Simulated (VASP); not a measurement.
Input of a VASP 6.6.1 run:

Contents of INCAR:

```
SYSTEM = Tl15AgCl16
  ALGO = Normal
  EDIFF = 1E-8
  ENCUT = 520
  GGA = PE
  ISIF = 2
  ISMEAR = -1
  LASPH = .True.
  LCHARG = .False.
  LEFG = .True.
  LREAL = Auto
  LUSENCCL = .False.
  LWAVE = .False.
  NBANDS = 181
  NELM = 80
  PREC = Accurate
  SIGMA = 0.01
```

The input KPOINTS:

```
k-points
0
Gamma
  2 2 2
  0 0 0
```

Contents of POSCAR:

```
Tl15AgCl16
1.0
    0.0000000000      7.6680000000      7.6680000000
    7.6680000000      0.0000000000      7.6680000000
    7.6680000000      7.6680000000      0.0000000000
Ag Tl Cl
1 15 16
Direct
    0.0000000000      0.0000000000      0.0000000000
    0.5000000000      0.0000000000      0.0000000000
    0.0000000000      0.5000000000      0.0000000000
    0.0000000000      0.0000000000      0.5000000000
    0.2500000000      0.2500000000      0.2500000000
    0.5000000000      0.5000000000      0.0000000000
    0.5000000000      0.0000000000      0.5000000000
    0.7500000000      0.2500000000      0.2500000000
    0.0000000000      0.5000000000      0.5000000000
    0.2500000000      0.7500000000      0.2500000000
    0.2500000000      0.2500000000      0.7500000000
    0.5000000000      0.5000000000      0.5000000000
    0.7500000000      0.7500000000      0.2500000000
    0.7500000000      0.2500000000      0.7500000000
    0.2500000000      0.7500000000      0.7500000000
    0.7500000000      0.7500000000      0.7500000000
    0.1250000000      0.1250000000      0.1250000000
    0.6250000000      0.1250000000      0.1250000000
    0.1250000000      0.6250000000      0.1250000000
    0.1250000000      0.1250000000      0.6250000000
    0.3750000000      0.3750000000      0.3750000000
    0.6250000000      0.6250000000      0.1250000000
    0.6250000000      0.1250000000      0.6250000000
    0.8750000000      0.3750000000      0.3750000000
    0.1250000000      0.6250000000      0.6250000000
    0.3750000000      0.8750000000      0.3750000000
    0.3750000000      0.3750000000      0.8750000000
    0.6250000000      0.6250000000      0.6250000000
    0.8750000000      0.8750000000      0.3750000000
    0.8750000000      0.3750000000      0.8750000000
    0.3750000000      0.8750000000      0.8750000000
    0.8750000000      0.8750000000      0.8750000000
```

Potentials or basis: VASP PAW PBE potentials, release 64 (Ag, Tl_d, Cl).

Run with:

```console
$ cat potpaw_PBE.64/Ag/POTCAR potpaw_PBE.64/Tl_d/POTCAR potpaw_PBE.64/Cl/POTCAR > POTCAR
$ mpirun -np 1 vasp_std > vasp.out
```

Question: Predict the band gap on the k mesh.

Answer: 2.07 eV.

Question: Estimate the pressure.

Answer: 0.7 GPa.

Question: Estimate the largest force.

Answer: 0.272 eV/Å.

Forces on the atoms (eV/Å):
```
Ag   0.000  0.000  0.000
Tl   0.000  0.000  0.000
Tl   0.000  0.000  0.000
Tl   0.000  0.000  0.000
Tl   0.000  0.000  0.000
Tl   0.000  0.000  0.000
Tl   0.000  0.000  0.000
Tl  -0.062  0.000  0.000
Tl   0.000  0.000  0.000
Tl   0.000 -0.062  0.000
Tl   0.000  0.000 -0.062
Tl   0.000  0.000  0.000
Tl   0.000  0.000  0.062
Tl   0.000  0.062  0.000
Tl   0.062  0.000  0.000
Tl   0.000  0.000  0.000
Cl  -0.157 -0.157 -0.157
Cl  -0.157  0.157  0.157
Cl   0.157 -0.157  0.157
Cl   0.157  0.157 -0.157
Cl  -0.008 -0.008 -0.008
Cl  -0.008 -0.008  0.008
Cl  -0.008  0.008 -0.008
Cl  -0.008  0.008  0.008
Cl   0.008 -0.008 -0.008
Cl   0.008 -0.008  0.008
Cl   0.008  0.008 -0.008
Cl   0.008  0.008  0.008
Cl  -0.157 -0.157  0.157
Cl  -0.157  0.157 -0.157
Cl   0.157 -0.157 -0.157
Cl   0.157  0.157  0.157
```

Caveat: without QUAD_EFG the Cq values of the log hold for a quadrupole moment of 1 mb, not for the nuclei; spin-orbit coupling is left out, which moves the levels of the heavy elements.

Run time: the VASP run behind this (32 atoms in its input) took 2.2 min of wall time on one NVIDIA H100 GPU, with one MPI rank of AMD EPYC 7R13 (Zen 3). The host and GPU were shared with other jobs.
